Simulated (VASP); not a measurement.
# B16HN15 (a cell with a defect) in VASP: further runs

The runs below take B16HN15 (a cell with a defect) through single point, with PBE, LDA.

Program: VASP 6.6.1. These are calculated values, not measurements. Logs are shortened: lines on timing, memory, paths and dates and some standing lists are left out, and cuts for length are marked.

## (1) The cell of the first run

The cell holds a defect, 32 atoms: a = 6.277 Å, b = 6.277 Å, c = 6.277 Å, α = 109.47°, β = 109.47°, γ = 109.47°.

## (2) Single point, PBE, collinear spin

File INCAR:

```
SYSTEM = B16HN15
PREC = Accurate ; ENCUT = 520
EDIFF = 1E-6 ; ISMEAR = 0
SIGMA = 0.01 ; LREAL = Auto
LASPH = .TRUE. ; NELM = 200
ALGO = Normal ; ISIF = 2
LWAVE = .FALSE. ; LCHARG = .FALSE.
ISPIN = 2 ; MAGMOM = 0.01 0.01 0.01 0.01 0.01 0.1 0.01 0.01 0.17 0.07 0.01 0.01 0.01 0.01 0.17 0.01 0 0.02 0 0.01 0.01 0.01 0 0.01 0.01 0.01 0.01 0 0.01 0.01 0.01 0.05
LORBIT = 11 ; NUPDOWN = 2.0
GGA = PE ; NBANDS = 88
GGA_COMPAT = .FALSE.
```

File KPOINTS:

```
Automatic mesh
0
Gamma
  1 1 1
  0.25 0.25 0.25
```

File POSCAR:

```
B16HN15
1.0
   -3.6241103800      3.6241103800     -3.6241103800
    3.6241103800      3.6241103800      3.6241103800
    3.6241103800     -3.6241103800     -3.6241103800
B N H
16 15 1
Direct
    0.0027417971      0.0042367320      0.0040461840
   -0.0067464044      0.2495725681      0.7512101752
   -0.0038035152      0.4986757464      0.5001648541
   -0.0003737404      0.7494678146      0.2526809077
    0.2476107574     -0.0018246887      0.7501579972
    0.2333853938      0.2494240491      0.5104934351
    0.2480694098      0.4948196754      0.2493502544
    0.2481955899      0.7498255814      0.0014633281
    0.4869898103     -0.0268577887      0.4951067106
    0.5043908861      0.2494944621      0.2369075079
    0.4990218732      0.5009198164      0.0015291237
    0.4997446830      0.7495732834      0.7527449751
    0.7470280019      0.0004047545      0.2509969649
    0.7491090331      0.2495748196     -0.0024637534
    0.7635338108      0.5259383771      0.7715588051
    0.7478877359      0.7492230610      0.5011984568
    0.0034608016      0.0015066556      0.2546658528
   -0.0014067072      0.2495645052      0.0004383719
   -0.0048185852      0.4990611166      0.7494367710
   -0.0016339754      0.7491646861      0.5012375714
    0.2483443808     -0.0013881833     -0.0012432068
    0.2464360110      0.2495131398      0.7541457020
    0.2515858096      0.4974827671      0.5026724291
    0.2436582452      0.7406610662      0.2472495943
    0.4964190930     -0.0024477105      0.7505408354
    0.4992785676      0.5005093270      0.2496856943
    0.4987732776      0.7499419118      0.0016056990
    0.7455284971      0.0001709193      0.4999130762
    0.7526252726      0.2495456359      0.2459463539
    0.7485066747      0.5016003140      0.0026618133
    0.7526082897      0.7585040330      0.7561790074
    0.5185014063      0.2502683039      0.4422357748
```

Potentials or basis: VASP PAW PBE potentials, release 64 (B, N, H).

On the command line:

```console
$ cat potpaw_PBE.64/B/POTCAR potpaw_PBE.64/N/POTCAR potpaw_PBE.64/H/POTCAR > POTCAR
$ mpirun -np 1 vasp_std > vasp.out
```

OUTCAR:

```text
SYSTEM = B16HN15
   PREC = Accurate
   ENCUT = 520
   EDIFF = 1E-6
   ISMEAR = 0
   LREAL = Auto
   LASPH = .TRUE.
   NELM = 200
   ISIF = 2
   ISPIN = 2
   LORBIT = 11
   NUPDOWN = 2.0
   GGA = PE

 ion  position               nearest neighbor table
   1  0.003  0.004  0.004-  31 1.56  18 1.56  21 1.56  17 1.58
   2  0.993  0.250  0.751-  18 1.55  19 1.57  28 1.57  22 1.58
   3  0.996  0.499  0.500-  29 1.56  20 1.57  19 1.57  23 1.60
   4  1.000  0.749  0.253-  24 1.56  20 1.56  30 1.57  17 1.57
   5  0.248  0.998  0.750-  21 1.56  25 1.56  20 1.56  22 1.57
   6  0.233  0.249  0.510-  22 1.50  17 1.54  23 1.54
   7  0.248  0.495  0.249-  18 1.56  24 1.56  26 1.56  23 1.58
   8  0.248  0.750  0.001-  21 1.57  24 1.57  27 1.57  19 1.58
   9  0.487  0.973  0.495-  24 1.52  25 1.54  28 1.56
  10  0.504  0.249  0.237-  32 1.26  29 1.54  21 1.56  26 1.56
  11  0.499  0.501  0.002-  26 1.56  30 1.56  27 1.56  22 1.57
  12  0.500  0.750  0.753-  31 1.56  27 1.56  25 1.57  23 1.57
  13  0.747  0.000  0.251-  29 1.56  27 1.57  28 1.57  17 1.60
  14  0.749  0.250  0.998-  29 1.55  18 1.56  30 1.57  25 1.57
  15  0.764  0.526  0.772-  31 1.52  30 1.54  19 1.56
  16  0.748  0.749  0.501-  26 1.57  31 1.57  20 1.57  28 1.58
  17  0.003  0.002  0.255-   6 1.54   4 1.57   1 1.58  13 1.60
  18  0.999  0.250  0.000-   2 1.55   7 1.56   1 1.56  14 1.56
  19  0.995  0.499  0.749-  15 1.56   2 1.57   3 1.57   8 1.58
  20  0.998  0.749  0.501-   5 1.56   4 1.56   3 1.57  16 1.57
  21  0.248  0.999  0.999-   5 1.56  10 1.56   1 1.56   8 1.57
[... 8 lines left out ...]
  30  0.749  0.502  0.003-  15 1.54  11 1.56   4 1.57  14 1.57
  31  0.753  0.759  0.756-  15 1.52   1 1.56  12 1.56  16 1.57
  32  0.519  0.250  0.442-  10 1.26

  LATTYP: Found a body centered cubic cell.
 ALAT       =     7.2482207600

  Lattice vectors:

 A1 = (  -3.6241103800,   3.6241103800,  -3.6241103800)
 A2 = (   3.6241103800,   3.6241103800,   3.6241103800)
 A3 = (   3.6241103800,  -3.6241103800,  -3.6241103800)

Analysis of symmetry for initial positions (statically):
=====================================================================
 Subroutine PRICEL returns:
 Original cell was already a primitive cell.

 Routine SETGRP: Setting up the symmetry group for a
 body centered cubic supercell.

 Subroutine GETGRP returns: Found  1 space group operations
 (whereof  1 operations were pure point group operations)
 out of a pool of 48 trial point group operations.

The static configuration has the point symmetry C_1 .

Analysis of symmetry for dynamics (positions and initial velocities):
=====================================================================
 Subroutine PRICEL returns:
 Original cell was already a primitive cell.

 Routine SETGRP: Setting up the symmetry group for a
 body centered cubic supercell.

 Subroutine GETGRP returns: Found  1 space group operations
 (whereof  1 operations were pure point group operations)
 out of a pool of 48 trial point group operations.

The dynamic configuration has the point symmetry C_1 .

Analysis of structural, dynamic, and magnetic symmetry:
=====================================================================
 Subroutine PRICEL returns:
 Original cell was already a primitive cell.

 Routine SETGRP: Setting up the symmetry group for a
 body centered cubic supercell.

 Subroutine GETGRP returns: Found  1 space group operations
 (whereof  1 operations were pure point group operations)
 out of a pool of 48 trial point group operations.

The overall configuration has the point symmetry C_1 .

 Subroutine INISYM returns: Found  1 space group operations
 (whereof  1 operations are pure point group operations),
 and found     1 'primitive' translations

----------------------------------------------------------------------------------------

                                     Primitive cell

  volume of cell :     190.3988

  direct lattice vectors                    reciprocal lattice vectors
    -3.624110380  3.624110380 -3.624110380     0.000000000  0.137964893 -0.137964893
     3.624110380  3.624110380  3.624110380     0.137964893  0.137964893  0.000000000
     3.624110380 -3.624110380 -3.624110380     0.137964893  0.000000000 -0.137964893

  length of vectors
     6.277143310  6.277143310  6.277143310     0.195111823  0.195111823  0.195111823

  position of ions in fractional coordinates (direct lattice)
     0.002741797  0.004236732  0.004046184
     0.993253596  0.249572568  0.751210175
     0.996196485  0.498675746  0.500164854
     0.999626260  0.749467815  0.252680908
     0.247610757  0.998175311  0.750157997
     0.233385394  0.249424049  0.510493435
[... 24 lines left out ...]
     0.752608290  0.758504033  0.756179007
     0.518501406  0.250268304  0.442235775

  ion indices of the primitive-cell ions
   primitive index   ion index
                 1           1
                 2           2
                 3           3
                 4           4
                 5           5
                 6           6
[... 24 lines left out ...]
                31          31
                32          32

----------------------------------------------------------------------------------------

 KPOINTS: Automatic mesh

Automatic generation of k-mesh.
 Grid dimensions read from file:
 generate k-points for:    1    1    1

 Generating k-lattice:

  Cartesian coordinates                     Fractional coordinates (reciprocal lattice)
     0.000000000  0.137964893 -0.137964893     1.000000000  0.000000000  0.000000000
     0.137964893  0.137964893  0.000000000     0.000000000  1.000000000  0.000000000
     0.137964893  0.000000000 -0.137964893     0.000000000  0.000000000  1.000000000

  Length of vectors
     0.195111823  0.195111823  0.195111823

  Shift w.r.t. Gamma in fractional coordinates (k-lattice)
     0.250000000  0.250000000  0.250000000

 Subroutine IBZKPT returns following result:
 ===========================================

 Found      1 irreducible k-points:

 Following reciprocal coordinates:
            Coordinates               Weight
  0.250000  0.250000  0.250000      2.000000
   k-points           NKPTS =      1   k-points in BZ     NKDIM =      1   number of bands    NBANDS=     88
   number of dos      NEDOS =    301   number of ions     NIONS =     32
   total plane-waves  NPLWV = 110592
   dimension x,y,z NGX =    48 NGY =   48 NGZ =   48
   dimension x,y,z NGXF=    96 NGYF=   96 NGZF=   96
   ions per type =              16  15   1
   NGX,Y,Z   is equivalent  to a cutoff of  12.71, 12.71, 12.71 a.u.
   NGXF,Y,Z  is equivalent  to a cutoff of  25.42, 25.42, 25.42 a.u.
 SYSTEM =  B16HN15
   PREC   = accura    normal or accurate (medium, high low for compatibility)
   ISTART =      0    job   : 0-new  1-cont  2-samecut
   ICHARG =      2    charge: 1-file 2-atom 10-const
   ISPIN  =      2    spin polarized calculation?
   LNONCOLLINEAR =      F non collinear calculations
   LSORBIT =      F    spin-orbit coupling
   LASPH  =      T    aspherical Exc in radial PAW
   ENCUT  =  520.0 eV  38.22 Ry    6.18 a.u.  11.67 11.67 11.67*2*pi/ulx,y,z
   NELM   =    200;   NELMIN=  2; NELMDL= -5     # of ELM steps
   EDIFF  = 0.1E-05   stopping-criterion for ELM
   LREAL  =      T    real-space projection
   EDIFFG = 0.1E-04   stopping-criterion for IOM
   NSW    =      0    number of steps for IOM
[... 5 lines left out ...]
   TEBEG  =    0.0;   TEEND  =   0.0 temperature during run
   PSTRESS=    0.0 pullay stress
   NELECT =     124.0000    total number of electrons
   NUPDOWN=       2.0000    fix difference up-down
   EMIN   =  10.00;   EMAX   =-10.00  energy-range for DOS
   EFERMI =   0.00;   METHOD = LEGACY
   ISMEAR =     0;   SIGMA  =   0.01  broadening in eV -4-tet -1-fermi 0-gaus
   EFERMI_NEDOS =   21; number of points for ismear=-14 and -15
   IALGO  =     38    algorithm
   IMIX   =      4    mixing-type and parameters
     AMIX     =   0.40;   BMIX     =  1.00
     AMIX_MAG =   1.60;   BMIX_MAG =  1.00
  volume/ion in A,a.u.               =       5.95        40.15
  Fermi-wavevector in a.u.,A,eV,Ry     =   1.419038  2.681593 27.397622  2.013668
  Thomas-Fermi vector in A             =   2.540100
   LORBIT       =     11    0 simple, 1 ext, 2 COOP (PROOUT), +10 PAW based schemes
   GGA     = PE    functional components
   LHFCALC =     F    Hartree Fock is set to
   AEXX    =    0.0000 exact exchange contribution
   IVDW    =     0    specifies the selected vdW correction
   LEPSILON=     F    determine dielectric tensor
   LRPA    =     F    only Hartree local field effects (RPA)
 spin polarized calculation
 Gauss-broadening in eV      SIGMA  =   0.01
  energy-cutoff  :      520.00
  volume of cell :      190.40
 maximum number of plane-waves:      5072
 NGX is ok and might be reduce to    48

 number of electron     124.0000008 magnetization       2.0000007

 Free energy of the ion-electron system (eV)
  ---------------------------------------------------
  ext. energy  EPLUGINS =         0.00000000
  ---------------------------------------------------
  free energy    TOTEN  =      -264.84353357 eV

  energy without entropy =     -264.84353357  energy(sigma->0) =     -264.84353357

 E-fermi :   5.8657     XC(G=0): -12.6458

 val. band max:       10.8000951967   @ k =   0.2500   0.2500   0.2500
 cond. band min:      11.1003516774   @ k =   0.2500   0.2500   0.2500
 fundamental gap:      0.3002564807
 Fermi energy:        10.8481385092

 spin component 1

 k-point     1 :       0.2500    0.2500    0.2500
  band No.  band energies     occupation
      1     -11.8193      1.00000
      2     -11.7884      1.00000
      3     -11.7834      1.00000
      4     -11.1956      1.00000
      5      -8.7525      1.00000
      6      -8.7328      1.00000
[... 66 lines left out ...]
     73      14.9732      0.00000
     74      15.0202      0.00000
 Fermi energy:         5.8657042023

 spin component 2

 k-point     1 :       0.2500    0.2500    0.2500
  band No.  band energies     occupation
      1     -11.7811      1.00000
      2     -11.7504      1.00000
      3     -11.7373      1.00000
      4     -11.1169      1.00000
      5      -8.7106      1.00000
      6      -8.6955      1.00000
[... 66 lines left out ...]
     73      15.1796      0.00000
     74      15.2740      0.00000
 [bands above 74 left out]

------------------------ aborting loop because EDIFF is reached ----------------------------------------

  FORCE on cell =-STRESS in cart. coord.  units (eV):
  Direction    XX          YY          ZZ          XY          YZ          ZX
  --------------------------------------------------------------------------------------
  -------------------------------------------------------------------------------------
  Total        8.2374003      8.3119281      0.4825654      0.8120232      2.7417915     -2.8354408
  in kB       69.3164816     69.9436221      4.0607148      6.8330529     23.0717624    -23.8598072
  external PRESSURE =      47.7736062 kB  Pullay stress =       0.0000000 kB

 VOLUME and BASIS-vectors are now :
 -----------------------------------------------------------------------------
  energy-cutoff  :      520.00
  volume of cell :      190.40
      direct lattice vectors                 reciprocal lattice vectors
    -3.624110380  3.624110380 -3.624110380     0.000000000  0.137964893 -0.137964893
     3.624110380  3.624110380  3.624110380     0.137964893  0.137964893  0.000000000
     3.624110380 -3.624110380 -3.624110380     0.137964893  0.000000000 -0.137964893

 POSITION                                       TOTAL-FORCE (eV/Angst)
 -----------------------------------------------------------------------------------
      0.02008      0.01063     -0.00925         0.003571      0.000504     -0.009668
      0.02729      1.78167     -5.41765        -0.004202      0.004151     -0.000037
      0.00958      3.60493     -3.61572        -0.005746      0.006167     -0.007752
      0.00914      5.42317     -1.82235         0.004630      0.004159      0.000015
      5.43878      1.79621      0.00147         0.004185      0.004436      0.001057
      1.90821     -0.10033     -1.79196        -0.017988      0.013447      0.001713
[... 24 lines left out ...]
      2.76184      2.73596     -2.71911        -0.009000     -0.003798      0.010606
      0.63060      1.18340     -2.57482        -0.001477     -0.000740      0.004569
 -----------------------------------------------------------------------------------
    total drift:                                0.003945      0.006117     -0.001415

  FREE ENERGIE OF THE ION-ELECTRON SYSTEM (eV)
  ---------------------------------------------------
  free  energy   TOTEN  =      -264.8435335676 eV

  energy  without entropy=     -264.8435335676  energy(sigma->0) =     -264.84353357

 total charge

# of ion       s       p       d       tot
------------------------------------------
    1        0.673   1.364   0.000   2.038
    2        0.672   1.354   0.000   2.027
    3        0.670   1.339   0.000   2.009
    4        0.673   1.359   0.000   2.032
    5        0.674   1.364   0.000   2.038
    6        0.682   1.292   0.000   1.973
[... 24 lines left out ...]
   31        1.211   2.780   0.000   3.992
   32        0.589   0.041   0.000   0.630
--------------------------------------------------
tot         29.528  63.124   0.000  92.653

 magnetization (x)

# of ion       s       p       d       tot
------------------------------------------
    1        0.002   0.010   0.000   0.012
    2        0.002   0.008   0.000   0.010
    3        0.003   0.007   0.000   0.010
    4        0.004   0.012   0.000   0.016
    5        0.002   0.009   0.000   0.011
    6        0.026   0.141   0.000   0.167
[... 24 lines left out ...]
   31        0.001   0.009   0.000   0.010
   32        0.021   0.028   0.000   0.049
--------------------------------------------------
tot          0.215   1.037   0.000   1.252
```

Wall time 4.7 min (1 thread of Intel Xeon 8481C, shared host); peak memory 0.4 GiB.

Results:

| Quantity | Value |
| --- | --- |
| Free energy | -264.8435 eV |
| Pressure | 4.8 GPa |
| Largest force | 0.030 eV/Å |
| Net moment | 2.00 μB per cell |
| Site moments | B +0.01, +0.02, +0.17, +0.29, +0.18 (each value once); N +0.00, +0.02, -0.00, +0.01 (each value once); H +0.05 μB |
| Valence electrons inside the program's atomic spheres | B 2.04, 2.03, 2.01, 1.97, 2.09 (each value once); N 3.96, 3.99, 3.98 (each value once); H 0.63 |

Forces on the atoms (eV/Å):
```
B    0.004  0.001 -0.010
B   -0.004  0.004  0.000
B   -0.006  0.006 -0.008
B    0.005  0.004  0.000
B    0.004  0.004  0.001
B   -0.018  0.013  0.002
B    0.002 -0.002 -0.007
B    0.002  0.003 -0.002
B    0.015  0.025 -0.006
B    0.023 -0.011 -0.002
B   -0.005 -0.004  0.003
B   -0.001 -0.002  0.002
B   -0.004  0.005 -0.006
B   -0.002  0.001  0.007
B   -0.026 -0.013 -0.003
B    0.004  0.004  0.003
N   -0.003 -0.006  0.004
N    0.000 -0.001  0.002
N    0.002 -0.006  0.006
N    0.001 -0.002  0.001
N    0.003 -0.007 -0.004
N    0.010 -0.007 -0.008
N    0.011  0.003  0.007
N    0.000  0.004  0.011
N    0.004  0.002 -0.003
N    0.000 -0.005 -0.005
N    0.001 -0.003  0.002
N   -0.001 -0.002 -0.002
N   -0.003  0.001 -0.006
N   -0.006 -0.005  0.004
N   -0.009 -0.004  0.011
H   -0.001 -0.001  0.005
```

Stress tensor (GPa, compression positive):
```
 6.93  0.68 -2.39
 0.68  6.99  2.31
-2.39  2.31  0.41
```

Caveat: the k points lie up to 1.23 Å⁻¹ apart, too coarse for converged energies, forces and pressures; the moment is held away from its start; the total moment is fixed, so each spin has its own Fermi level and the state may be an excited one.

(Continued in part 2 of 2.)
